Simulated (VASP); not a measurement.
# In3GaAsP3 (P1) in VASP: further runs

The runs below take In3GaAsP3 through single point, relaxation of volume and atoms at fixed shape, with PBEsol.

Everything below comes from runs of VASP 6.6.1. Logs are shortened: lines on timing, memory, paths and dates and some standing lists are left out, and cuts for length are marked.

## 1. The cell of the first run

The typed cell holds 64 atoms: a = 11.637 Å, b = 11.637 Å, c = 11.637 Å, α = 90.00°, β = 90.00°, γ = 90.00°.

## 2. Single point, PBEsol

INCAR reads:

```
SYSTEM = In3GaAsP3
ALGO = Normal
EDIFF = 1E-6
ENCUT = 520
GGA = PS
ISIF = 2
ISMEAR = -1
ISYM = 0
LASPH = .True.
LCHARG = .True.
LELF = .True.
LREAL = Auto
LUSENCCL = .False.
LVHAR = .True.
LWAVE = .False.
NBANDS = 326
NELM = 100
PREC = Accurate
SIGMA = 0.05
```

KPOINTS reads:

```
Automatic mesh
0
Gamma
  1 1 1
  0.25 0.25 0.25
```

POSCAR reads:

```
In3GaAsP3
1.0
   11.6365128032      0.0000000000      0.0000000000
    0.0000000000     11.6365128032      0.0000000000
    0.0000000000      0.0000000000     11.6365128032
In Ga P As
24 8 24 8
Direct
    0.0080300000      0.0003570000      0.0050730000
    0.0032890000      0.4941900000      0.9985620000
    0.0056240000      0.4995460000      0.4992660000
    0.4952920000      0.0055440000      0.0012140000
    0.4995950000      0.5042200000      0.9954570000
    0.2511910000      0.7486070000      0.9981660000
    0.2538190000      0.7545200000      0.5004100000
    0.7506800000      0.2535210000      0.0018520000
    0.7467230000      0.2520760000      0.5002690000
    0.7516820000      0.7475540000      0.0012370000
    0.7425870000      0.7489930000      0.5007270000
    0.2517750000      0.0027110000      0.7463650000
    0.2510510000      0.4985540000      0.2539880000
    0.2521700000      0.4940290000      0.7475640000
    0.7470330000      0.9972890000      0.2521850000
    0.7503900000      0.9993200000      0.7462660000
    0.7486750000      0.4999760000      0.2538170000
    0.7446430000      0.5037910000      0.7503820000
    0.0100020000      0.2503600000      0.2489100000
    0.0028000000      0.7550350000      0.2539870000
    0.0035710000      0.7481790000      0.7511200000
    0.4955370000      0.2460750000      0.2581520000
    0.4916370000      0.2538860000      0.7483280000
    0.5003390000      0.7477810000      0.2574400000
    0.0119150000      0.0058370000      0.4993620000
    0.4899110000      0.9952640000      0.4973400000
    0.4947140000      0.4979710000      0.5012880000
    0.2452890000      0.2435920000      0.9964730000
    0.2507500000      0.2458820000      0.4999790000
    0.2476160000      0.0078210000      0.2581260000
    0.0114140000      0.2475040000      0.7470930000
    0.4949810000      0.7460240000      0.7405530000
    0.1403750000      0.1250700000      0.1268990000
    0.1255000000      0.1311800000      0.6187080000
    0.1252920000      0.6239830000      0.1265280000
    0.1292420000      0.6254170000      0.6247980000
    0.6250520000      0.1266300000      0.1275490000
    0.6239270000      0.6248720000      0.1270260000
    0.6089240000      0.6215960000      0.6224690000
    0.3717120000      0.3725610000      0.6097150000
    0.3846510000      0.8759540000      0.6253830000
    0.8768330000      0.3748590000      0.1293880000
    0.8751820000      0.8756580000      0.1254710000
    0.3664100000      0.1177560000      0.3845420000
    0.3662640000      0.1322680000      0.8787640000
    0.3795160000      0.6180700000      0.3832490000
    0.3788780000      0.6306660000      0.8641200000
    0.8753550000      0.6260380000      0.3770210000
    0.8767280000      0.6226850000      0.8750090000
    0.1348410000      0.3674240000      0.3827000000
    0.1278140000      0.3603380000      0.8735480000
    0.1287830000      0.8894780000      0.3768410000
    0.1279060000      0.8755640000      0.8734340000
    0.6158830000      0.3824870000      0.3825850000
    0.6227190000      0.3743580000      0.8735400000
    0.6155100000      0.8817640000      0.3825750000
    0.6113730000      0.1177860000      0.6169760000
    0.3675860000      0.3668720000      0.1158640000
    0.3666220000      0.8816240000      0.1372370000
    0.8824410000      0.3705920000      0.6334820000
    0.8859370000      0.8798830000      0.6150620000
    0.8830490000      0.1207500000      0.3792460000
    0.8848780000      0.1307410000      0.8696850000
    0.6150930000      0.8661860000      0.8674090000
```

Potentials or basis: VASP PAW PBE potentials, release 64 (In_d, Ga_d, P, As).

Started as:

```sh
$ cat potpaw_PBE.64/In_d/POTCAR potpaw_PBE.64/Ga_d/POTCAR potpaw_PBE.64/P/POTCAR potpaw_PBE.64/As/POTCAR > POTCAR
$ mpirun -np 1 vasp_std > vasp.out
```

OUTCAR:

```text
SYSTEM = In3GaAsP3
   EDIFF = 1E-6
   ENCUT = 520
   GGA = PS
   ISIF = 2
   ISMEAR = -1
   ISYM = 0
   LASPH = .True.
   LREAL = Auto
   NELM = 100
   PREC = Accurate

 ion  position               nearest neighbor table
   1  0.008  0.000  0.005-  53 2.53  43 2.54  33 2.55  63 2.61
   2  0.003  0.494  0.999-  42 2.53  49 2.54  35 2.55  51 2.58
   3  0.006  0.500  0.499-  36 2.52  50 2.54  48 2.55  60 2.60
   4  0.495  0.006  0.001-  37 2.54  45 2.54  59 2.61  64 2.65
   5  0.500  0.504  0.995-  55 2.52  38 2.53  47 2.54  58 2.62
   6  0.251  0.749  0.998-  53 2.52  35 2.55  47 2.55  59 2.61
   7  0.254  0.755  0.500-  41 2.54  36 2.54  46 2.55  52 2.58
   8  0.751  0.254  0.002-  42 2.52  55 2.53  37 2.54  63 2.62
   9  0.747  0.252  0.500-  54 2.55  57 2.60  60 2.61  62 2.61
  10  0.752  0.748  0.001-  43 2.53  49 2.53  38 2.53  64 2.62
  11  0.743  0.749  0.501-  56 2.54  48 2.55  39 2.57  61 2.62  24 4.00
  12  0.252  0.003  0.746-  45 2.53  53 2.54  41 2.56  34 2.57
  13  0.251  0.499  0.254-  50 2.53  46 2.54  35 2.54  58 2.60
  14  0.252  0.494  0.748-  36 2.53  40 2.55  47 2.56  51 2.58  23 3.95
  15  0.747  0.997  0.252-  37 2.53  43 2.53  56 2.54  62 2.60
  16  0.750  0.999  0.746-  61 2.60  57 2.60  63 2.62  64 2.62
  17  0.749  0.500  0.254-  48 2.53  38 2.53  42 2.54  54 2.55
  18  0.745  0.504  0.750-  55 2.52  49 2.53  39 2.57  60 2.61
  19  0.010  0.250  0.249-  50 2.53  42 2.54  33 2.54  62 2.60
  20  0.003  0.755  0.254-  43 2.53  48 2.55  35 2.56  52 2.58
  21  0.004  0.748  0.751-  53 2.51  36 2.52  49 2.53  61 2.59
  22  0.496  0.246  0.258-  37 2.55  54 2.56  44 2.58  58 2.63
  23  0.492  0.254  0.748-  55 2.53  45 2.54  40 2.54  57 2.60  14 3.95
  24  0.500  0.748  0.257-  56 2.52  46 2.53  38 2.53  59 2.61  11 4.00
  25  0.012  0.006  0.499-  52 2.39  34 2.41  62 2.45  61 2.47
  26  0.490  0.995  0.497-  41 2.38  56 2.38  44 2.41  57 2.44
  27  0.495  0.498  0.501-  46 2.37  54 2.39  40 2.40  39 2.41
  28  0.245  0.244  0.996-  45 2.35  33 2.39  51 2.40  58 2.45
  29  0.251  0.246  0.500-  50 2.38  40 2.41  34 2.41  44 2.42
  30  0.248  0.008  0.258-  44 2.39  52 2.39  33 2.40  59 2.46
[... 32 lines left out ...]
  63  0.885  0.131  0.870-  31 2.46   1 2.61   8 2.62  16 2.62
  64  0.615  0.866  0.867-  32 2.47  10 2.62  16 2.62   4 2.65

IMPORTANT INFORMATION: All symmetrisations will be switched off!
NOSYMM: (Re-)initialisation of all symmetry stuff for point group C_1.

----------------------------------------------------------------------------------------

                                     Primitive cell

  volume of cell :    1575.6819

  direct lattice vectors                    reciprocal lattice vectors
    11.636512803  0.000000000  0.000000000     0.085936398  0.000000000  0.000000000
     0.000000000 11.636512803  0.000000000     0.000000000  0.085936398  0.000000000
     0.000000000  0.000000000 11.636512803     0.000000000  0.000000000  0.085936398

  length of vectors
    11.636512803 11.636512803 11.636512803     0.085936398  0.085936398  0.085936398

  position of ions in fractional coordinates (direct lattice)
     0.008030000  0.000357000  0.005073000
     0.003289000  0.494190000  0.998562000
     0.005624000  0.499546000  0.499266000
     0.495292000  0.005544000  0.001214000
     0.499595000  0.504220000  0.995457000
     0.251191000  0.748607000  0.998166000
[... 56 lines left out ...]
     0.884878000  0.130741000  0.869685000
     0.615093000  0.866186000  0.867409000

  ion indices of the primitive-cell ions
   primitive index   ion index
                 1           1
                 2           2
                 3           3
                 4           4
                 5           5
                 6           6
[... 56 lines left out ...]
                63          63
                64          64

----------------------------------------------------------------------------------------

 KPOINTS: Automatic mesh

Automatic generation of k-mesh.
 Grid dimensions read from file:
[... 46 lines left out ...]
 non-spin polarized calculation
  energy-cutoff  :      520.00
  volume of cell :     1575.68
 maximum number of plane-waves:     42394
 NGX is ok and might be reduce to    90

 number of electron     576.0000001 magnetization

 Free energy of the ion-electron system (eV)
  ---------------------------------------------------
  ext. energy  EPLUGINS =         0.00000000
  ---------------------------------------------------
  free energy    TOTEN  =      -292.39937040 eV

  energy without entropy =     -292.39936822  energy(sigma->0) =     -292.39936931

 E-fermi :   5.3330     XC(G=0):  -9.5353

 val. band max:        4.5997305257   @ k =   0.2500   0.2500   0.2500
 cond. band min:       6.0102926731   @ k =   0.2500  -0.2500   0.2500
 fundamental gap:      1.4105621475
 Fermi energy:         5.3330489569

 k-point     1 :       0.2500    0.2500    0.2500
  band No.  band energies     occupation
      1      -9.9236      2.00000
      2      -9.9194      2.00000
      3      -9.9152      2.00000
      4      -9.9101      2.00000
      5      -9.9040      2.00000
      6      -9.8956      2.00000
[... 292 lines left out ...]
    299       7.0447      0.00000
    300       7.0700      0.00000

 k-point     2 :      -0.2500    0.2500    0.2500
  band No.  band energies     occupation
      1      -9.9236      2.00000
      2      -9.9194      2.00000
      3      -9.9152      2.00000
      4      -9.9100      2.00000
      5      -9.9040      2.00000
      6      -9.8956      2.00000
[... 292 lines left out ...]
    299       7.0309      0.00000
    300       7.0699      0.00000

 k-point     3 :      -0.2500   -0.2500    0.2500
  band No.  band energies     occupation
      1      -9.9236      2.00000
      2      -9.9194      2.00000
      3      -9.9153      2.00000
      4      -9.9101      2.00000
      5      -9.9040      2.00000
      6      -9.8957      2.00000
[... 292 lines left out ...]
    299       7.0472      0.00000
    300       7.0767      0.00000

 k-point     4 :       0.2500   -0.2500    0.2500
  band No.  band energies     occupation
      1      -9.9236      2.00000
      2      -9.9194      2.00000
      3      -9.9153      2.00000
      4      -9.9100      2.00000
      5      -9.9040      2.00000
      6      -9.8957      2.00000
[... 292 lines left out ...]
    299       7.0306      0.00000
    300       7.0984      0.00000
 [bands above 300 left out]

------------------------ aborting loop because EDIFF is reached ----------------------------------------

  FORCE on cell =-STRESS in cart. coord.  units (eV):
  Direction    XX          YY          ZZ          XY          YZ          ZX
  --------------------------------------------------------------------------------------
  -------------------------------------------------------------------------------------
  Total        0.5455132      0.1876546     -0.1250176      0.6589963      0.4590150      0.6515485
  in kB        0.5546861      0.1908101     -0.1271198      0.6700775      0.4667334      0.6625044
  external PRESSURE =       0.2061255 kB  Pullay stress =       0.0000000 kB

 VOLUME and BASIS-vectors are now :
 -----------------------------------------------------------------------------
  energy-cutoff  :      520.00
  volume of cell :     1575.68
      direct lattice vectors                 reciprocal lattice vectors
    11.636512803  0.000000000  0.000000000     0.085936398  0.000000000  0.000000000
     0.000000000 11.636512803  0.000000000     0.000000000  0.085936398  0.000000000
     0.000000000  0.000000000 11.636512803     0.000000000  0.000000000  0.085936398

 POSITION                                       TOTAL-FORCE (eV/Angst)
 -----------------------------------------------------------------------------------
      0.09344      0.00415      0.05903        -0.009604     -0.020375     -0.003653
      0.03827      5.75065     11.61978        -0.022221     -0.013851     -0.021138
      0.06544      5.81297      5.80972        -0.013148     -0.003723     -0.019797
      5.76347      0.06451      0.01413        -0.028420     -0.028025     -0.051974
      5.81354      5.86736     11.58365        -0.021839     -0.025266     -0.016483
      2.92299      8.71117     11.61517        -0.015772     -0.010064     -0.015486
[... 56 lines left out ...]
     10.29689      1.52137     10.12010        -0.008278      0.001540      0.006582
      7.15754     10.07938     10.09362         0.057631      0.050685      0.046702
 -----------------------------------------------------------------------------------
    total drift:                               -0.042916     -0.004842     -0.005050

  FREE ENERGIE OF THE ION-ELECTRON SYSTEM (eV)
  ---------------------------------------------------
  free  energy   TOTEN  =      -292.3993703951 eV

  energy  without entropy=     -292.3993682229  energy(sigma->0) =     -292.39936931
```

Wall time 7.7 min (1 × NVIDIA H100 80GB with 1 thread of AMD EPYC 7R13 (Zen 3), shared host); peak memory 2.7 GiB.

Results:

| Item | Value |
| --- | --- |
| Free energy | -292.3994 eV |
| Pressure | 0.0 GPa |
| Largest force | 0.090 eV/Å |
| Band gap on the k mesh | 1.41 eV |

Forces in eV/Å, atoms in the order of the input:
```
In  -0.010 -0.020 -0.004
In  -0.022 -0.014 -0.021
In  -0.013 -0.004 -0.020
In  -0.028 -0.028 -0.052
In  -0.022 -0.025 -0.016
In  -0.016 -0.010 -0.015
In   0.002 -0.014 -0.009
In  -0.034 -0.028 -0.023
In  -0.026 -0.004 -0.001
In  -0.013 -0.019 -0.011
In  -0.008 -0.014 -0.010
In  -0.029 -0.012 -0.001
In  -0.012 -0.021 -0.011
In  -0.010 -0.020 -0.013
In  -0.003 -0.029 -0.025
In  -0.012 -0.010 -0.007
In  -0.034 -0.023 -0.038
In  -0.020 -0.011 -0.034
In  -0.007 -0.013 -0.015
In  -0.015 -0.003 -0.018
In  -0.018 -0.011 -0.023
In  -0.019  0.000 -0.011
In  -0.022 -0.023 -0.024
In  -0.012 -0.022 -0.026
Ga  -0.005 -0.014  0.023
Ga  -0.007 -0.004 -0.015
Ga  -0.022 -0.015  0.024
Ga  -0.024 -0.002 -0.013
Ga   0.015  0.004  0.001
Ga  -0.009  0.000  0.000
Ga   0.014 -0.022 -0.008
Ga  -0.018 -0.014 -0.020
P    0.003 -0.019  0.000
P    0.010  0.025  0.002
P    0.020  0.005  0.026
P    0.010  0.029  0.005
P    0.029  0.031  0.006
P    0.014  0.013  0.029
P    0.016  0.008  0.038
P    0.036  0.024  0.010
P    0.011 -0.030 -0.007
P    0.021  0.024  0.039
P    0.012  0.021  0.010
P    0.004  0.016  0.036
P    0.004  0.016  0.007
P    0.011  0.001  0.006
P    0.007 -0.010 -0.002
P    0.035  0.016  0.018
P    0.009  0.040  0.024
P    0.013  0.005  0.007
P    0.050  0.000  0.037
P   -0.016  0.009 -0.019
P    0.022  0.024  0.021
P    0.003  0.003 -0.004
P    0.010  0.016  0.017
P   -0.006  0.009  0.009
As   0.031  0.045  0.037
As   0.045  0.053  0.017
As  -0.010  0.010  0.020
As  -0.015 -0.009  0.008
As   0.018  0.013 -0.016
As   0.010  0.006  0.000
As  -0.008  0.002  0.007
As   0.058  0.051  0.047
```

Stress tensor (GPa, compression positive):
```
 0.06  0.07  0.07
 0.07  0.02  0.05
 0.07  0.05 -0.01
```

Caveat: the PAW data sets were made with another functional, which shifts forces and pressure a little; spin-orbit coupling is left out, which moves the levels of the heavy elements; a shifted mesh leaves out Γ, where band edges can lie. A k mesh can miss the band edges.

(Part 1 of 2 ends here.)
